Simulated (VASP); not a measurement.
# As3Ru (P4/mmm) in VASP: notebook, part 2 of 2

VASP 6.6.1.

## 3. Single point, PBE

The input, INCAR:

```
SYSTEM = As3Ru
ALGO = Normal
EDIFF = 1E-6
ENCUT = 500
GGA = PE
GGA_COMPAT = .FALSE.
ISIF = 2
ISMEAR = 0
LASPH = .TRUE.
LCHARG = .FALSE.
LREAL = .FALSE.
LWAVE = .FALSE.
NBANDS = 22
NELM = 120
PREC = Accurate
SIGMA = 0.1
```

The input, KPOINTS:

```
k-points
0
G
  4 4 4
  0 0 0
```

The input, POSCAR:

```
As3Ru
1.0
    4.2891211400      0.0000000000      0.0000000000
    0.0000000000      4.2891211400      0.0000000000
    0.0000000000      0.0000000000      3.9202776600
As Ru
3 1
Direct
    0.0000000000      0.5000000000      0.5000000000
    0.5000000000      0.0000000000      0.5000000000
    0.5000000000      0.5000000000      0.0000000000
    0.0000000000      0.0000000000      0.0000000000
```

Potentials or basis: VASP PAW PBE potentials, release 64 (As, Ru_pv).

Started as:

```sh
$ cat potpaw_PBE.64/As/POTCAR potpaw_PBE.64/Ru_pv/POTCAR > POTCAR
$ mpirun -np 1 vasp_std > vasp.out
```

OUTCAR:

```text
SYSTEM = As3Ru
   EDIFF = 1E-6
   ENCUT = 500
   GGA = PE
   ISIF = 2
   ISMEAR = 0
   LASPH = .TRUE.
   LREAL = .FALSE.
   NELM = 120
   PREC = Accurate

 ion  position               nearest neighbor table
   1  0.000  0.500  0.500-   3 2.91   4 2.91   3 2.91   4 2.91   4 2.91   4 2.91   3 2.91   3 2.91

   2  0.500  0.000  0.500-   3 2.91   4 2.91   3 2.91   4 2.91   3 2.91   3 2.91   4 2.91   4 2.91

   3  0.500  0.500  0.000-   1 2.91   2 2.91   1 2.91   2 2.91   2 2.91   2 2.91   1 2.91   1 2.91
                             4 3.03   4 3.03   4 3.03   4 3.03
   4  0.000  0.000  0.000-   1 2.91   2 2.91   1 2.91   2 2.91   1 2.91   1 2.91   2 2.91   2 2.91
                             3 3.03   3 3.03   3 3.03   3 3.03

  LATTYP: Found a simple tetragonal cell.
 ALAT       =     4.2891211400
 C/A-ratio  =     0.9140048817

  Lattice vectors:

 A1 = (   4.2891211400,   0.0000000000,   0.0000000000)
 A2 = (   0.0000000000,   4.2891211400,   0.0000000000)
 A3 = (   0.0000000000,   0.0000000000,   3.9202776600)

Analysis of symmetry for initial positions (statically):
=====================================================================
 Subroutine PRICEL returns:
 Original cell was already a primitive cell.

 Routine SETGRP: Setting up the symmetry group for a
 simple tetragonal supercell.

 Subroutine GETGRP returns: Found 16 space group operations
 (whereof 16 operations were pure point group operations)
 out of a pool of 16 trial point group operations.

The static configuration has the point symmetry D_4h.

Analysis of symmetry for dynamics (positions and initial velocities):
=====================================================================
 Subroutine PRICEL returns:
 Original cell was already a primitive cell.

 Routine SETGRP: Setting up the symmetry group for a
 simple tetragonal supercell.

[... 118 lines left out ...]
   IALGO  =     38    algorithm
   IMIX   =      4    mixing-type and parameters
     AMIX     =   0.40;   BMIX     =  1.00
     AMIX_MAG =   1.60;   BMIX_MAG =  1.00
  volume/ion in A,a.u.               =      18.03       121.67
  Fermi-wavevector in a.u.,A,eV,Ry     =   1.208341  2.283434 19.865718  1.460089
  Thomas-Fermi vector in A             =   2.343952
   LORBIT       =      0    0 simple, 1 ext, 2 COOP (PROOUT), +10 PAW based schemes
   GGA     = PE    functional components
   LHFCALC =     F    Hartree Fock is set to
   AEXX    =    0.0000 exact exchange contribution
   IVDW    =     0    specifies the selected vdW correction
   LEPSILON=     F    determine dielectric tensor
   LRPA    =     F    only Hartree local field effects (RPA)
 non-spin polarized calculation
 Gauss-broadening in eV      SIGMA  =   0.10
  energy-cutoff  :      500.00
  volume of cell :       72.12
 maximum number of plane-waves:      1848
 NGX is ok and might be reduce to    32
   NGX = 15   NGY = 15   NGZ = 15

 number of electron      29.0000003 magnetization

 Free energy of the ion-electron system (eV)
  ---------------------------------------------------
  ext. energy  EPLUGINS =         0.00000000
  ---------------------------------------------------
  free energy    TOTEN  =       -21.37044297 eV

  energy without entropy =      -21.36031555  energy(sigma->0) =      -21.36537926

 E-fermi :   7.2864     XC(G=0): -11.3401

 val. band max:        7.2781321121   @ k =   0.2500   0.2500   0.0000
 cond. band min:       7.4502175317   @ k =   0.0000   0.0000   0.5000
 fundamental gap:      0.1720854196
 Fermi energy:         7.2863762734

 k-point     1 :       0.0000    0.0000    0.0000
  band No.  band energies     occupation
      1     -34.5126      2.00000
      2     -34.5126      2.00000
      3     -34.4751      2.00000
      4      -7.1645      2.00000
      5      -1.8668      2.00000
      6      -0.9898      2.00000
[... 439 lines left out ...]
     21      12.5009      0.00000
     22      17.4624      0.00000

------------------------ aborting loop because EDIFF is reached ----------------------------------------

  FORCE on cell =-STRESS in cart. coord.  units (eV):
  Direction    XX          YY          ZZ          XY          YZ          ZX
  --------------------------------------------------------------------------------------
  -------------------------------------------------------------------------------------
  Total       -3.1999646     -3.1999646     -1.7632982      0.0000000     -0.0000000      0.0000000
  in kB      -71.0889839    -71.0889839    -39.1726438      0.0000000     -0.0000000      0.0000000
  external PRESSURE =     -60.4502039 kB  Pullay stress =       0.0000000 kB

 VOLUME and BASIS-vectors are now :
 -----------------------------------------------------------------------------
  energy-cutoff  :      500.00
  volume of cell :       72.12
      direct lattice vectors                 reciprocal lattice vectors
     4.289121140  0.000000000  0.000000000     0.233147996  0.000000000  0.000000000
     0.000000000  4.289121140  0.000000000     0.000000000  0.233147996  0.000000000
     0.000000000  0.000000000  3.920277660     0.000000000  0.000000000  0.255083973

 POSITION                                       TOTAL-FORCE (eV/Angst)
 -----------------------------------------------------------------------------------
      0.00000      2.14456      1.96014         0.000000      0.000000      0.000000
      2.14456      0.00000      1.96014         0.000000      0.000000      0.000000
      2.14456      2.14456      0.00000         0.000000      0.000000      0.000000
      0.00000      0.00000      0.00000         0.000000      0.000000      0.000000
 -----------------------------------------------------------------------------------
    total drift:                                0.000000      0.000000     -0.000000

  FREE ENERGIE OF THE ION-ELECTRON SYSTEM (eV)
  ---------------------------------------------------
  free  energy   TOTEN  =       -21.3704429654 eV

  energy  without entropy=      -21.3603155523  energy(sigma->0) =      -21.36537926
```

Wall time 18 s (1 thread of Intel Xeon 8481C, shared host); peak memory 0.19 GiB.

Results:

* Free energy: -21.3704 eV
* Pressure: -6.0 GPa
* Band gap on the k mesh: zero (an odd number of electrons rules out a gap without spin polarisation)

Caveat: the k points lie up to 0.40 Å⁻¹ apart, too coarse for converged energies and pressures of a metal; an odd number of electrons without spin polarisation forces a metal; a magnetic or distorted state may lie lower.

The gap in the log of VASP goes by the Fermi energy; the results here count the filled bands.